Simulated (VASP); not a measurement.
# AlB2As3 (P3m1) in VASP: a series of runs, part 2 of 2

VASP 6.6.1.

## 3. Single point, PBE

INCAR reads:

```
  ALGO = Normal
  EDIFF = 1E-6
  ENCUT = 500
  GGA = PE
  GGA_COMPAT = F
  ISIF = 2
  ISMEAR = 0
  LASPH = T
  LCHARG = F
  LREAL = F
  LWAVE = F
  NBANDS = 36
  NELM = 120
  PREC = Accurate
  SIGMA = 0.01
```

KPOINTS reads:

```
k-points
0
Gamma
  12 12 2
```

POSCAR reads:

```
AlB2As3
1.0
    3.5785665151      0.0000000000      0.0000000000
   -1.7892832575      3.0991295112      0.0000000000
    0.0000000000      0.0000000000     18.2544939517
Al B As
2 4 6
Direct
    0.3333333333      0.6666666667      0.9948261061
    0.3333333333      0.6666666667      0.3422652234
    0.3333333333      0.6666666667      0.6684437339
    0.6666666667      0.3333333333      0.1678241947
    0.6666666667      0.3333333333      0.5157376500
    0.6666666667      0.3333333333      0.8205769533
    0.3333333333      0.6666666667      0.1311486643
    0.3333333333      0.6666666667      0.4785755431
    0.3333333333      0.6666666667      0.7839218953
    0.6666666667      0.3333333333      0.2823450496
    0.6666666667      0.3333333333      0.6313264381
    0.6666666667      0.3333333333      0.9350085683
```

Potentials or basis: VASP PAW PBE potentials, release 64 (Al, B, As).

On the command line:

```sh
$ cat potpaw_PBE.64/Al/POTCAR potpaw_PBE.64/B/POTCAR potpaw_PBE.64/As/POTCAR > POTCAR
$ mpirun -np 1 vasp_std > vasp.out
```

OUTCAR:

```text
EDIFF = 1E-6
   ENCUT = 500
   GGA = PE
   ISIF = 2
   ISMEAR = 0
   LASPH = T
   LREAL = F
   NELM = 120
   PREC = Accurate

 ion  position               nearest neighbor table
   1  0.333  0.667  0.995-  12 2.34  12 2.34  12 2.34   7 2.49
   2  0.333  0.667  0.342-  10 2.34  10 2.34  10 2.34   8 2.49
   3  0.333  0.667  0.668-   9 2.11  11 2.17  11 2.17  11 2.17
   4  0.667  0.333  0.168-  10 2.09   7 2.17   7 2.17   7 2.17
   5  0.667  0.333  0.516-  11 2.11   8 2.17   8 2.17   8 2.17
   6  0.667  0.333  0.821-  12 2.09   9 2.17   9 2.17   9 2.17
[... 1167 lines left out ...]
 VOLUME and BASIS-vectors are now :
 -----------------------------------------------------------------------------
  energy-cutoff  :      500.00
  volume of cell :      202.45
      direct lattice vectors                 reciprocal lattice vectors
     3.578566515  0.000000000  0.000000000     0.279441501  0.161335626  0.000000000
    -1.789283257  3.099129511  0.000000000     0.000000000  0.322671252  0.000000000
     0.000000000  0.000000000 18.254493952     0.000000000  0.000000000  0.054781031

 POSITION                                       TOTAL-FORCE (eV/Angst)
 -----------------------------------------------------------------------------------
     -0.00000      2.06609     18.16005         0.000000     -0.000000      0.024252
     -0.00000      2.06609      6.24788         0.000000     -0.000000      0.024958
     -0.00000      2.06609     12.20210         0.000000      0.000000     -0.014313
      1.78928      1.03304      3.06355         0.000000      0.000000     -0.025043
      1.78928      1.03304      9.41453        -0.000000     -0.000000     -0.016380
      1.78928      1.03304     14.97922        -0.000000      0.000000     -0.025407
     -0.00000      2.06609      2.39405        -0.000000      0.000000     -0.015306
     -0.00000      2.06609      8.73615         0.000000     -0.000000     -0.012475
     -0.00000      2.06609     14.31010        -0.000000      0.000000      0.012490
      1.78928      1.03304      5.15407        -0.000000     -0.000000      0.015348
      1.78928      1.03304     11.52454        -0.000000     -0.000000      0.015549
      1.78928      1.03304     17.06811        -0.000000     -0.000000      0.016329
 -----------------------------------------------------------------------------------
    total drift:                               -0.000000     -0.000000     -0.000321

  FREE ENERGIE OF THE ION-ELECTRON SYSTEM (eV)
  ---------------------------------------------------
  free  energy   TOTEN  =       -61.8035830530 eV

  energy  without entropy=      -61.8035813830  energy(sigma->0) =      -61.80358222
```

OSZICAR:

```text
N       E                     dE             d eps       ncg     rms          rms(c)
DAV:   1     0.152756177712E+03    0.15276E+03   -0.18602E+04  2736   0.109E+03
DAV:   2    -0.500775794826E+02   -0.20283E+03   -0.19041E+03  3452   0.177E+02
DAV:   3    -0.638037426317E+02   -0.13726E+02   -0.13522E+02  3568   0.456E+01
DAV:   4    -0.640327579821E+02   -0.22902E+00   -0.22798E+00  3520   0.620E+00
DAV:   5    -0.640382711210E+02   -0.55131E-02   -0.55039E-02  3640   0.913E-01    0.952E+00
DAV:   6    -0.621009728692E+02    0.19373E+01   -0.33009E+00  3236   0.679E+00    0.518E+00
DAV:   7    -0.618077310138E+02    0.29324E+00   -0.12639E+00  3592   0.446E+00    0.175E+00
DAV:   8    -0.618029721435E+02    0.47589E-02   -0.23228E-01  3448   0.197E+00    0.923E-01
DAV:   9    -0.618031347143E+02   -0.16257E-03   -0.92263E-03  3428   0.405E-01    0.689E-01
DAV:  10    -0.618031937552E+02   -0.59041E-04   -0.76641E-03  3420   0.335E-01    0.151E-01
DAV:  11    -0.618035165464E+02   -0.32279E-03   -0.13749E-03  3408   0.148E-01    0.679E-02
DAV:  12    -0.618035257876E+02   -0.92413E-05   -0.14037E-04  3472   0.544E-02    0.349E-02
DAV:  13    -0.618035797054E+02   -0.53918E-04   -0.13643E-04  3348   0.501E-02    0.100E-02
DAV:  14    -0.618035822478E+02   -0.25425E-05   -0.20424E-05  3336   0.200E-02    0.458E-03
DAV:  15    -0.618035830530E+02   -0.80513E-06   -0.20094E-06  2364   0.614E-03
   1 F= -.61803583E+02 E0= -.61803582E+02  d E =-.166995E-05
```

stdout:

```text
POSCAR found type information on POSCAR AlB As
 POSCAR found :  3 types and      12 ions
 scaLAPACK will be used
 LDA part: xc-table for (Slater+PW92), standard interpolation
 POSCAR, INCAR and KPOINTS ok, starting setup
 FFT: planning ... GRIDC
 FFT: planning ... GRID_SOFT
 FFT: planning ... GRID
 WAVECAR not read
 entering main loop
```

It took 8.3 min on 1 thread of Oxide Virtual Turin-like, shared host; peak memory 0.41 GiB.

What came out:

* Free energy: -61.8036 eV
* Pressure: 0.3 GPa
* Largest force: 0.025 eV/Å
* Band gap on the k mesh: 0.04 eV (least direct gap 0.19 eV)

Forces on the atoms (eV/Å):
```
Al   0.000  0.000  0.024
Al   0.000  0.000  0.025
B    0.000  0.000 -0.014
B    0.000  0.000 -0.025
B    0.000  0.000 -0.016
B    0.000  0.000 -0.025
As   0.000  0.000 -0.015
As   0.000  0.000 -0.012
As   0.000  0.000  0.012
As   0.000  0.000  0.015
As   0.000  0.000  0.016
As   0.000  0.000  0.016
```

Caveat: semilocal functionals underestimate gaps, and a narrow one can read as zero. A k mesh can miss the band edges.
